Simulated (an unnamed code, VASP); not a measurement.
## One calculation of B, two programs

```xyz
8
Lattice="3.6975 0.0000 0.0000 0.0000 4.6915 0.0000 0.0000 0.0000 3.3916" Properties=species:S:1:pos:R:3 pbc="T T T"
B     1.7192    0.0000    2.5436
B     0.1296    0.0000    2.5436
B     1.9783    0.0000    0.8480
B     3.5679    0.0000    0.8480
B     0.0000    1.4881    0.0000
B     1.8487    3.2034    0.0000
B     0.0000    3.2034    0.0000
B     1.8487    1.4881    0.0000
```

Alike in both runs: task relaxation of cell and atoms; functional PBE; k mesh 6 × 4 × 6; occupations gaussian, width 0.1 eV; no spin polarisation.

```csv
,VASP,unnamed code
version,VASP 6.6.1,unnamed code
potentials or method,"VASP PAW PBE potentials, release 64 (B)","scalar-relativistic, plane waves, PAW"
plane-wave cutoff (eV),600,420
valence electrons in the cell,24,24
```

```tsv
	VASP	unnamed code	unnamed code less VASP
gap on the k mesh at the Fermi level, each at its own relaxed structure (eV)	none	none	-
relaxed volume (Å³/atom)	8.70	8.96	+0.264
relaxed length of the cell vector where the two differ most in proportion (Å)	4.254	5.234	+0.9805
```

A gap of «none» marks a metal or a gap that the smearing closes. One of these differences is far larger than is usual between the two programs; its cause wasn't traced.

Noted on VASP's run: the volume moved by over 15 %.

How long it took:

- unnamed code: 68 s of wall time on 1 thread of an Arm Neoverse V1, started by `dft run input.yaml --threads 1 --pin off --max-ram 2560MiB --backend cpu --events-out ev --progress --plain --runs-dir out`.

Each run was timed once on a host shared with other jobs, which can slow it. The unnamed code's time covers its whole relaxation, of 17 steps. The unnamed code was a development build.
